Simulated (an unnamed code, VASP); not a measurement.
## VGe3: VASP beside the unnamed code

File POSCAR:

```
VGe3
1.0
    5.1219193631      0.0000000000      0.0000000000
    0.0000000000      5.1219193631      0.0000000000
    0.0000000000      0.0000000000      5.1219193631
V Ge
2 6
Direct
    0.0000000000      0.0000000000      0.0000000000
    0.5000000000      0.5000000000      0.5000000000
    0.2500000000      0.0000000000      0.5000000000
    0.5000000000      0.7500000000      0.0000000000
    0.7500000000      0.0000000000      0.5000000000
    0.5000000000      0.2500000000      0.0000000000
    0.0000000000      0.5000000000      0.7500000000
    0.0000000000      0.5000000000      0.2500000000
```

File INCAR.step1:

```
SYSTEM = VGe3
PREC     = Accurate       ! precision mode
ENCUT    = 550            ! plane-wave cutoff, eV
ISMEAR   = 0              ! smearing method
SIGMA    = 0.1            ! smearing width, eV
LREAL    = .False.        ! projectors in reciprocal space
LASPH    = .True.         ! aspherical terms in the spheres
NELM     = 200            ! most SCF steps
ISPIN    = 2              ! spin polarisation
MAGMOM   = 2.07 2.07 0 0 0 0 0 0 ! initial moments
LMAXMIX  = 4              ! l up to which the mixer works
NBANDS   = 69             ! bands
GGA      = PE             ! functional
ALGO     = Normal         ! electronic algorithm
EDIFF    = 1E-5           ! SCF threshold, eV
LWAVE    = .True.         ! write WAVECAR
LCHARG   = .False.        ! write CHGCAR
GGA_COMPAT= .False.      
KPAR     = 4
```

Contents of INCAR.step2:

```
SYSTEM = VGe3
PREC     = Accurate       ! precision mode
ENCUT    = 550            ! plane-wave cutoff, eV
EDIFF    = 1E-6           ! SCF threshold, eV
ISMEAR   = 0              ! smearing method
SIGMA    = 0.1            ! smearing width, eV
LREAL    = .False.        ! projectors in reciprocal space
LASPH    = .True.         ! aspherical terms in the spheres
NELM     = 200            ! most SCF steps
ALGO     = Normal         ! electronic algorithm
ISIF     = 2              ! what is computed and relaxed
LWAVE    = .False.        ! write WAVECAR
LCHARG   = .False.        ! write CHGCAR
ISPIN    = 2              ! spin polarisation
MAGMOM   = 2.07 2.07 0 0 0 0 0 0 ! initial moments
LORBIT   = 11             ! projections on sites
LMAXMIX  = 4              ! l up to which the mixer works
METAGGA  = R2SCAN         ! meta-GGA
LMIXTAU  = .True.       
NBANDS   = 69             ! bands
ISTART   = 1            
GGA_COMPAT= .False.      
KPAR     = 4
```

File KPOINTS:

```
regular mesh
0
Gamma
  8 8 8
  0 0 0
```

Input for the unnamed code:

```yaml
crystal:
  lattice:
    - [5.1219193631, 0.0, 0.0]
    - [0.0, 5.1219193631, 0.0]
    - [0.0, 0.0, 5.1219193631]
  atoms:
    - { symbol: V, position: [0.0, 0.0, 0.0], spin: 2.07 }
    - { symbol: V, position: [0.5, 0.5, 0.5], spin: 2.07 }
    - { symbol: Ge, position: [0.25, 0.0, 0.5] }
    - { symbol: Ge, position: [0.5, 0.75, 0.0] }
    - { symbol: Ge, position: [0.75, 0.0, 0.5] }
    - { symbol: Ge, position: [0.5, 0.25, 0.0] }
    - { symbol: Ge, position: [0.0, 0.5, 0.75] }
    - { symbol: Ge, position: [0.0, 0.5, 0.25] }
basis:
  ecutwfc: 500
kpoints:
  mp_grid: { grid: [8, 8, 8] }
hamiltonian:
  xc: r2scan
scf:
  occupations: { method: gaussian, width: 0.1 }
output:
  forces: true
  stress: true
  eigenvalues: true
  populations: true
magnetization:
  spin_polarized: true
```

Alike in both runs: task single point; functional r2SCAN; k mesh 8 × 8 × 8; occupations gaussian, width 0.1 eV; collinear spin.

|  | VASP | unnamed code |
| --- | --- | --- |
| version | VASP 6.6.1 | unnamed code |
| potentials or method | VASP PAW PBE potentials, release 64 (V_sv, Ge_d) | scalar-relativistic, plane waves, PAW |
| plane-wave cutoff (eV) | 550 | 500 |
| valence electrons in the cell | 110 | 110 |

VASP gave:

- gap on the k mesh at the Fermi level (eV): none
- pressure (GPa): -2.4
- net moment per atom (μB): 0.52
- size of the moment on the site where the two differ most (μB): 1.96

Estimate the unnamed code's values.

gap on the k mesh at the Fermi level (eV): none; pressure (GPa): -2.3; net moment per atom (μB): 0.53; size of the moment on the site where the two differ most (μB): 1.99.

VASP's potentials were made for PBE, not for r2SCAN. Site moments also hang on the region over which each program counts them. A gap of «none» marks a metal or a gap that the smearing closes. The unnamed code's warnings: stability check not made.

Time and hardware:

|  | VASP | unnamed code |
| --- | --- | --- |
| wall time | not given | 37 s |
| run on | 4 cores (one MPI rank each) | 2 threads |
| processor | virtual AMD Turin | AMD EPYC 9R45 (Zen 5) |
| launch command | `mpirun -np 4 vasp_std > vasp.out` | `dft run input.yaml --threads 2 --pin off --max-ram 5120MiB --backend cpu --events-out ev --progress --plain --runs-dir out` |

Each time is that of a single run on a host shared with other jobs, which can slow it. A time includes anything else that the run computed. The unnamed code was a development build.
